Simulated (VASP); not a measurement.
Set up this calculation in VASP 6.6.1, as the native input.

| Item | Value |
| --- | --- |
| Task | single point |
| Functional | PBE |
| Dispersion | D3(BJ) |
| Potentials or basis | VASP PAW PBE potentials, release 64 (Ge_d, Se, H) |
| Cutoff | 410 eV |
| k mesh | 9 × 9 × 1 |
| Occupations | gaussian, width 0.1 eV |
| Spin | collinear spin |
| Starting moments | [0.0, 0.0, 0.0, 1.0] μB |
| Dipole correction | yes |
| Further INCAR settings | ALGO = Normal; EDIFF = 1e-06; NBANDS = 26; NELMDL = -8 |

The structure of GeHSe2 lies in POSCAR:

```
GeHSe2
1.0
    3.4909736799      0.0000000000      0.0000000000
   -1.7454868399      3.0232718907      0.0000000000
    0.0000000000      0.0000000000     20.3695043831
Ge Se H
1 2 1
Direct
    0.0000000000      0.0000000000      0.2790815174
    0.3333333333      0.6666666667      0.3617910502
    0.3333333333      0.6666666667      0.1963719845
    1.2222222222     -0.2222222222      0.4197207857
```

The input as run:

INCAR

```
SYSTEM = GeHSe2
ALGO = Normal ; DIPOL = 0.5 0.5 0.314
EDIFF = 1E-6 ; ENCUT = 410
GGA = PE ; GGA_COMPAT = .FALSE.
IDIPOL = 3 ; ISIF = 2
ISMEAR = 0 ; ISPIN = 2
IVDW = 12 ; LASPH = .TRUE.
LCHARG = .FALSE. ; LDIPOL = .TRUE.
LORBIT = 11 ; LREAL = .FALSE.
LWAVE = .FALSE. ; MAGMOM = 0 0 0 1
NBANDS = 26 ; NELM = 200
NELMDL = -8 ; PREC = Accurate
SIGMA = 0.1
```

KPOINTS

```
k-points
0
G
  9 9 1
  0 0 0
```

Potentials or basis: VASP PAW PBE potentials, release 64 (Ge_d, Se, H).

Run with:

```console
$ cat potpaw_PBE.64/Ge_d/POTCAR potpaw_PBE.64/Se/POTCAR potpaw_PBE.64/H/POTCAR > POTCAR
$ mpirun -np 1 vasp_std > vasp.out
```

It gave:

```yaml
Largest_force: 3.721 eV/Å
Net_moment: 0.00 μB per cell
Valence_electrons_inside_the_program's_atomic_spheres: Ge 12.23; Se 4.00, 3.76; H 0.63
Dispersion_energy_per_atom: -0.212 eV
```

Wall time 10 min on 1 thread of Oxide Virtual Turin-like Processor, with other jobs on the host, peak memory 0.38 GiB.
